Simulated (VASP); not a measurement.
# BN (zinc blende type) in VASP: a series of runs

BN (zinc blende type) is run at these levels: PBE; tasks: single point.

Everything below comes from runs of VASP 6.6.1. Logs are shortened: lines on timing, memory, paths and dates and some standing lists are left out, and cuts for length are marked.

## Step 1: The cell of the first run

Symmetry: R3m, No. 160, trigonal system. The conventional cell has a = 2.567 Å, b = 2.567 Å, c = 6.287 Å, α = 90.00°, β = 90.00°, γ = 120.00°. Within 2.0 Å of B (site symmetry 3m) lie 4 N at 1.51 to 1.59 Å. Within 2.0 Å of N (site symmetry 3m) lie 4 B at 1.51 to 1.59 Å.

## Step 2: Single point, PBE

Contents of INCAR:

```
PREC = Accurate
ENCUT = 600
EDIFF = 1E-6
ISMEAR = -1
SIGMA = 0.05
LREAL = F
LASPH = T
NELM = 120
ALGO = Normal
ISIF = 2
LWAVE = F
LCHARG = F
GGA = PE
NBANDS = 11
GGA_COMPAT = F
```

Contents of KPOINTS:

```
regular mesh
0
Gamma
  4 4 4
```

Contents of POSCAR:

```
BN
1.0
    0.0000000000      1.8150000000      1.8150000000
    1.8150000000      0.0000000000      1.8150000000
    1.8150000000      1.8150000000      0.0000000000
B N
1 1
Direct
    0.0095429797      0.0095429797      0.0095429797
    0.2500000000      0.2500000000      0.2500000000
```

Potentials or basis: VASP PAW PBE potentials, release 64 (B, N).

Command:

```
$ cat potpaw_PBE.64/B/POTCAR potpaw_PBE.64/N/POTCAR > POTCAR
$ mpirun -np 1 vasp_std > vasp.out
```

OUTCAR:

```text
PREC = Accurate
   ENCUT = 600
   EDIFF = 1E-6
   ISMEAR = -1
   LREAL = F
   LASPH = T
   NELM = 120
   ISIF = 2
   GGA = PE

 ion  position               nearest neighbor table
   1  0.010  0.010  0.010-   2 1.51   2 1.59   2 1.59   2 1.59
   2  0.250  0.250  0.250-   1 1.51   1 1.59   1 1.59   1 1.59

  LATTYP: Found a face centered cubic cell.
 ALAT       =     3.6300000000

  Lattice vectors:

 A1 = (   0.0000000000,   1.8150000000,   1.8150000000)
 A2 = (   1.8150000000,   0.0000000000,   1.8150000000)
 A3 = (   1.8150000000,   1.8150000000,   0.0000000000)

Analysis of symmetry for initial positions (statically):
=====================================================================
 Subroutine PRICEL returns:
 Original cell was already a primitive cell.

 Routine SETGRP: Setting up the symmetry group for a
 face centered cubic supercell.

 Subroutine GETGRP returns: Found  6 space group operations
 (whereof  6 operations were pure point group operations)
 out of a pool of 48 trial point group operations.

The static configuration has the point symmetry C_3v.

Analysis of symmetry for dynamics (positions and initial velocities):
=====================================================================
 Subroutine PRICEL returns:
 Original cell was already a primitive cell.

 Routine SETGRP: Setting up the symmetry group for a
 face centered cubic supercell.

 Subroutine GETGRP returns: Found  6 space group operations
 (whereof  6 operations were pure point group operations)
 out of a pool of 48 trial point group operations.

The dynamic configuration has the point symmetry C_3v.

 Subroutine INISYM returns: Found  6 space group operations
 (whereof  6 operations are pure point group operations),
 and found     1 'primitive' translations

----------------------------------------------------------------------------------------

                                     Primitive cell

  volume of cell :      11.9580

  direct lattice vectors                    reciprocal lattice vectors
     0.000000000  1.815000000  1.815000000    -0.275482094  0.275482094  0.275482094
     1.815000000  0.000000000  1.815000000     0.275482094 -0.275482094  0.275482094
     1.815000000  1.815000000  0.000000000     0.275482094  0.275482094 -0.275482094

  length of vectors
     2.566797616  2.566797616  2.566797616     0.477148983  0.477148983  0.477148983

  position of ions in fractional coordinates (direct lattice)
     0.009542980  0.009542980  0.009542980
     0.250000000  0.250000000  0.250000000

  ion indices of the primitive-cell ions
   primitive index   ion index
                 1           1
                 2           2

----------------------------------------------------------------------------------------

 KPOINTS: regular mesh

Automatic generation of k-mesh.
 Grid dimensions read from file:
 generate k-points for:    4    4    4

 Generating k-lattice:

  Cartesian coordinates                     Fractional coordinates (reciprocal lattice)
    -0.068870523  0.068870523  0.068870523     0.250000000  0.000000000  0.000000000
     0.068870523 -0.068870523  0.068870523     0.000000000  0.250000000  0.000000000
     0.068870523  0.068870523 -0.068870523     0.000000000  0.000000000  0.250000000

  Length of vectors
     0.119287246  0.119287246  0.119287246

  Shift w.r.t. Gamma in fractional coordinates (k-lattice)
     0.000000000  0.000000000  0.000000000

 Subroutine IBZKPT returns following result:
 ===========================================

 Found     13 irreducible k-points:

 Following reciprocal coordinates:
            Coordinates               Weight
  0.000000  0.000000  0.000000      1.000000
  0.250000  0.000000  0.000000      6.000000
  0.250000  0.250000  0.250000      2.000000
  0.500000  0.000000  0.000000      3.000000
  0.500000  0.500000  0.500000      1.000000
  0.250000  0.250000  0.000000      6.000000
  0.500000  0.250000  0.000000     12.000000
  0.250000  0.250000 -0.250000      6.000000
  0.500000  0.250000  0.500000      6.000000
 -0.250000  0.250000  0.000000      6.000000
  0.250000  0.250000  0.500000      6.000000
  0.500000  0.500000  0.000000      3.000000
 -0.250000  0.500000  0.250000      6.000000
   k-points           NKPTS =     13   k-points in BZ     NKDIM =     13   number of bands    NBANDS=     11
   number of dos      NEDOS =    301   number of ions     NIONS =      2
   total plane-waves  NPLWV =  13824
   dimension x,y,z NGX =    24 NGY =   24 NGZ =   24
   dimension x,y,z NGXF=    48 NGYF=   48 NGZF=   48
   ions per type =               1   1
   NGX,Y,Z   is equivalent  to a cutoff of  15.54, 15.54, 15.54 a.u.
   NGXF,Y,Z  is equivalent  to a cutoff of  31.09, 31.09, 31.09 a.u.
 SYSTEM =  unknown system
   PREC   = accura    normal or accurate (medium, high low for compatibility)
   ISTART =      0    job   : 0-new  1-cont  2-samecut
   ICHARG =      2    charge: 1-file 2-atom 10-const
   ISPIN  =      1    spin polarized calculation?
   LNONCOLLINEAR =      F non collinear calculations
   LSORBIT =      F    spin-orbit coupling
   LASPH  =      T    aspherical Exc in radial PAW
   ENCUT  =  600.0 eV  44.10 Ry    6.64 a.u.   5.13  5.13  5.13*2*pi/ulx,y,z
   NELM   =    120;   NELMIN=  2; NELMDL= -5     # of ELM steps
   EDIFF  = 0.1E-05   stopping-criterion for ELM
   LREAL  =      F    real-space projection
   EDIFFG = 0.1E-04   stopping-criterion for IOM
   NSW    =      0    number of steps for IOM
   IBRION =     -1    ionic relax: 0-MD 1-quasi-New 2-CG
   NFREE  =      0    steps in history (QN), initial steepest desc. (CG)
   ISIF   =      2    stress and relaxation
   ISYM   =      2    0-nonsym 1-usesym 2-fastsym
   POTIM  = 0.5000    time-step for ionic-motion
   TEBEG  =    0.0;   TEEND  =   0.0 temperature during run
   PSTRESS=    0.0 pullay stress
   NELECT =       8.0000    total number of electrons
   NUPDOWN=      -1.0000    fix difference up-down
   EMIN   =  10.00;   EMAX   =-10.00  energy-range for DOS
   EFERMI =   0.00;   METHOD = LEGACY
   ISMEAR =    -1;   SIGMA  =   0.05  broadening in eV -4-tet -1-fermi 0-gaus
   EFERMI_NEDOS =   21; number of points for ismear=-14 and -15
   IALGO  =     38    algorithm
   IMIX   =      4    mixing-type and parameters
     AMIX     =   0.40;   BMIX     =  1.00
     AMIX_MAG =   1.60;   BMIX_MAG =  1.00
  volume/ion in A,a.u.               =       5.98        40.35
  Fermi-wavevector in a.u.,A,eV,Ry     =   1.431808  2.705725 27.892963  2.050075
  Thomas-Fermi vector in A             =   2.551504
   LORBIT       =      0    0 simple, 1 ext, 2 COOP (PROOUT), +10 PAW based schemes
   GGA     = PE    functional components
   LHFCALC =     F    Hartree Fock is set to
   AEXX    =    0.0000 exact exchange contribution
   IVDW    =     0    specifies the selected vdW correction
   LEPSILON=     F    determine dielectric tensor
   LRPA    =     F    only Hartree local field effects (RPA)
 non-spin polarized calculation
  energy-cutoff  :      600.00
  volume of cell :       11.96
 maximum number of plane-waves:       415
 NGX is ok and might be reduce to    24

 number of electron       8.0000000 magnetization

 Free energy of the ion-electron system (eV)
  ---------------------------------------------------
  ext. energy  EPLUGINS =         0.00000000
  ---------------------------------------------------
  free energy    TOTEN  =       -17.33399176 eV

  energy without entropy =      -17.33399176  energy(sigma->0) =      -17.33399176

 E-fermi :   8.7093     XC(G=0): -12.7511

 val. band max:        7.5904941488   @ k =   0.0000   0.0000   0.0000
 cond. band min:      11.6758207080   @ k =   0.5000   0.5000   0.0000
 fundamental gap:      4.0853265593
 Fermi energy:         8.7092807776

 k-point     1 :       0.0000    0.0000    0.0000
  band No.  band energies     occupation
      1     -12.8225      2.00000
      2       6.6305      2.00000
      3       7.5905      2.00000
      4       7.5905      2.00000
      5      15.7640      0.00000
      6      15.7640      0.00000
      7      16.5486      0.00000
      8      17.4763      0.00000
      9      31.7458      0.00000
     10      34.8668      0.00000
     11      34.8668      0.00000

 k-point     2 :       0.2500    0.0000    0.0000
  band No.  band energies     occupation
      1     -11.3567      2.00000
      2       1.9148      2.00000
      3       5.6989      2.00000
      4       6.5255      2.00000
      5      16.6374      0.00000
      6      16.9247      0.00000
      7      18.2769      0.00000
      8      20.5851      0.00000
      9      30.3555      0.00000
     10      30.8923      0.00000
     11      31.0638      0.00000

 k-point     3 :       0.2500    0.2500    0.2500
  band No.  band energies     occupation
      1     -11.3697      2.00000
      2       1.5581      2.00000
      3       6.3411      2.00000
      4       6.3411      2.00000
      5      16.7978      0.00000
      6      17.5583      0.00000
      7      17.5583      0.00000
      8      20.9893      0.00000
      9      30.3712      0.00000
     10      30.3712      0.00000
     11      30.4081      0.00000
[... 113 lines left out ...]
 k-point    12 :       0.5000    0.5000    0.0000
  band No.  band energies     occupation
      1      -7.3178      2.00000
      2      -1.5790      2.00000
      3       2.3097      2.00000
      4       2.5736      2.00000
      5      11.6758      0.00000
      6      16.3587      0.00000
      7      24.7289      0.00000
      8      25.4290      0.00000
      9      27.7882      0.00000
     10      34.2728      0.00000
     11      40.3825      0.00000

 k-point    13 :      -0.2500    0.5000    0.2500
  band No.  band energies     occupation
      1      -7.0169      2.00000
      2      -0.2979      2.00000
      3       0.3691      2.00000
      4       0.9208      2.00000
      5      16.7215      0.00000
      6      20.4197      0.00000
      7      21.2467      0.00000
      8      22.2223      0.00000
      9      26.4545      0.00000
     10      32.6624      0.00000
     11      36.6092      0.00000

------------------------ aborting loop because EDIFF is reached ----------------------------------------

  FORCE on cell =-STRESS in cart. coord.  units (eV):
  Direction    XX          YY          ZZ          XY          YZ          ZX
  --------------------------------------------------------------------------------------
  -------------------------------------------------------------------------------------
  Total        0.0091063      0.0091063      0.0091063      0.0947270      0.0947270      0.0947270
  in kB        1.2200919      1.2200919      1.2200919     12.6918319     12.6918319     12.6918319
  external PRESSURE =       1.2200919 kB  Pullay stress =       0.0000000 kB

 VOLUME and BASIS-vectors are now :
 -----------------------------------------------------------------------------
  energy-cutoff  :      600.00
  volume of cell :       11.96
      direct lattice vectors                 reciprocal lattice vectors
     0.000000000  1.815000000  1.815000000    -0.275482094  0.275482094  0.275482094
     1.815000000  0.000000000  1.815000000     0.275482094 -0.275482094  0.275482094
     1.815000000  1.815000000  0.000000000     0.275482094  0.275482094 -0.275482094

 POSITION                                       TOTAL-FORCE (eV/Angst)
 -----------------------------------------------------------------------------------
      0.03464      0.03464      0.03464        -0.937065     -0.937065     -0.937065
      0.90750      0.90750      0.90750         0.937065      0.937065      0.937065
 -----------------------------------------------------------------------------------
    total drift:                                0.000007      0.000007      0.000007

  FREE ENERGIE OF THE ION-ELECTRON SYSTEM (eV)
  ---------------------------------------------------
  free  energy   TOTEN  =       -17.3339917642 eV

  energy  without entropy=      -17.3339917642  energy(sigma->0) =      -17.33399176
```

Wall time 4.2 s (1 thread of Intel Xeon 8481C, shared host); peak memory 0.13 GiB.

What came out:

```yaml
Free_energy: -17.3340 eV
Pressure: 0.1 GPa
Largest_force: 1.623 eV/Å
Band_gap_on_the_k_mesh: 4.09 eV (least direct gap 8.17 eV)
```

Forces on the atoms (eV/Å):
```
B   -0.937 -0.937 -0.937
N    0.937  0.937  0.937
```

Caveat: the k points lie up to 0.75 Å⁻¹ apart; forces of over 1 eV/Å act on the atoms, so gaps and moduli don't describe the material at rest.

## Step 3: Single point, PBE

Contents of INCAR:

```
ALGO     = Normal         # electronic algorithm
EDIFF    = 1E-6           # SCF threshold, eV
ENCUT    = 600            # plane-wave cutoff, eV
GGA      = PE             # functional
GGA_COMPAT= F            
ISIF     = 2              # what is computed and relaxed
ISMEAR   = -1             # smearing method
LASPH    = T              # aspherical terms in the spheres
LCHARG   = T              # write CHGCAR
LELF     = T              # ELF
LREAL    = F              # projectors in reciprocal space
LVHAR    = T            
LWAVE    = F              # write WAVECAR
NBANDS   = 11             # bands
NELM     = 120            # most SCF steps
PREC     = Accurate       # precision mode
SIGMA    = 0.02           # smearing width, eV
```

Contents of KPOINTS:

```
k-points
0
Gamma
  6 6 6
```

Changes to POSCAR since step 2:

```diff
@@ -8,3 +8,3 @@
 Direct
-    0.0095429797      0.0095429797      0.0095429797
+    0.0000000000      0.0000000000      0.0000000000
     0.2500000000      0.2500000000      0.2500000000
```

Potentials or basis: VASP PAW PBE potentials, release 64 (B, N).

Command:

```
$ cat potpaw_PBE.64/B/POTCAR potpaw_PBE.64/N/POTCAR > POTCAR
$ mpirun -np 1 vasp_std > vasp.out
```

OUTCAR:

```text
EDIFF = 1E-6
   ENCUT = 600
   GGA = PE
   ISIF = 2
   ISMEAR = -1
   LASPH = T
   LREAL = F
   NELM = 120
   PREC = Accurate

 ion  position               nearest neighbor table
   1  0.000  0.000  0.000-   2 1.57   2 1.57   2 1.57   2 1.57
   2  0.250  0.250  0.250-   1 1.57   1 1.57   1 1.57   1 1.57

  LATTYP: Found a face centered cubic cell.
 ALAT       =     3.6300000000

  Lattice vectors:
[... 398 lines left out ...]
     10      32.8996      0.00000
     11      37.2482      0.00000

------------------------ aborting loop because EDIFF is reached ----------------------------------------

  FORCE on cell =-STRESS in cart. coord.  units (eV):
  Direction    XX          YY          ZZ          XY          YZ          ZX
  --------------------------------------------------------------------------------------
  -------------------------------------------------------------------------------------
  Total       -0.1214631     -0.1214631     -0.1214631      0.0000000     -0.0000000      0.0000000
  in kB      -16.2740254    -16.2740254    -16.2740254      0.0000000     -0.0000000      0.0000000
  external PRESSURE =     -16.2740254 kB  Pullay stress =       0.0000000 kB

 VOLUME and BASIS-vectors are now :
 -----------------------------------------------------------------------------
  energy-cutoff  :      600.00
  volume of cell :       11.96
      direct lattice vectors                 reciprocal lattice vectors
     0.000000000  1.815000000  1.815000000    -0.275482094  0.275482094  0.275482094
     1.815000000  0.000000000  1.815000000     0.275482094 -0.275482094  0.275482094
     1.815000000  1.815000000  0.000000000     0.275482094  0.275482094 -0.275482094

 POSITION                                       TOTAL-FORCE (eV/Angst)
 -----------------------------------------------------------------------------------
      0.00000      0.00000      0.00000         0.000000      0.000000      0.000000
      0.90750      0.90750      0.90750        -0.000000     -0.000000     -0.000000
 -----------------------------------------------------------------------------------
    total drift:                                0.000000      0.000000      0.000000

  FREE ENERGIE OF THE ION-ELECTRON SYSTEM (eV)
  ---------------------------------------------------
  free  energy   TOTEN  =       -17.4505798632 eV

  energy  without entropy=      -17.4505798632  energy(sigma->0) =      -17.45057986
```

OSZICAR:

```text
N       E                     dE             d eps       ncg     rms          rms(c)
DAV:   1     0.162410797630E+02    0.16241E+02   -0.53838E+03   352   0.805E+02
DAV:   2    -0.177775954504E+02   -0.34019E+02   -0.33278E+02   435   0.198E+02
DAV:   3    -0.183984202898E+02   -0.62082E+00   -0.61935E+00   409   0.219E+01
DAV:   4    -0.183992712714E+02   -0.85098E-03   -0.85097E-03   385   0.896E-01
DAV:   5    -0.183992720995E+02   -0.82811E-06   -0.82814E-06   415   0.282E-02    0.662E+00
DAV:   6    -0.175323746519E+02    0.86690E+00   -0.29734E+00   390   0.104E+01    0.320E+00
DAV:   7    -0.174642261509E+02    0.68149E-01   -0.97075E-02   385   0.261E+00    0.189E+00
DAV:   8    -0.174503076133E+02    0.13919E-01   -0.35374E-02   388   0.138E+00    0.186E-01
DAV:   9    -0.174504850996E+02   -0.17749E-03   -0.96249E-04   364   0.264E-01    0.819E-02
DAV:  10    -0.174505744737E+02   -0.89374E-04   -0.12509E-04   379   0.102E-01    0.152E-02
DAV:  11    -0.174505797895E+02   -0.53158E-05   -0.89835E-06   393   0.252E-02    0.103E-02
DAV:  12    -0.174505798632E+02   -0.73757E-07   -0.14818E-06   230   0.900E-03
   1 F= -.17450580E+02 E0= -.17450580E+02  d E =-.166774E-10
```

stdout:

```text
POSCAR found type information on POSCAR B N
 POSCAR found :  2 types and       2 ions
 scaLAPACK will be used
 LDA part: xc-table for (Slater+PW92), standard interpolation
 POSCAR, INCAR and KPOINTS ok, starting setup
 FFT: planning ... GRIDC
 FFT: planning ... GRID_SOFT
 FFT: planning ... GRID
 WAVECAR not read
 entering main loop
```

Wall time 5.6 s (1 thread of Intel Xeon 8481C, shared host); peak memory 0.13 GiB.

Results:

```
Free energy            : -17.4506 eV
Pressure               : -1.6 GPa
Band gap on the k mesh : 4.44 eV (least direct gap 8.76 eV)
```

Caveat: the k points lie up to 0.50 Å⁻¹ apart. A k mesh can miss the band edges.
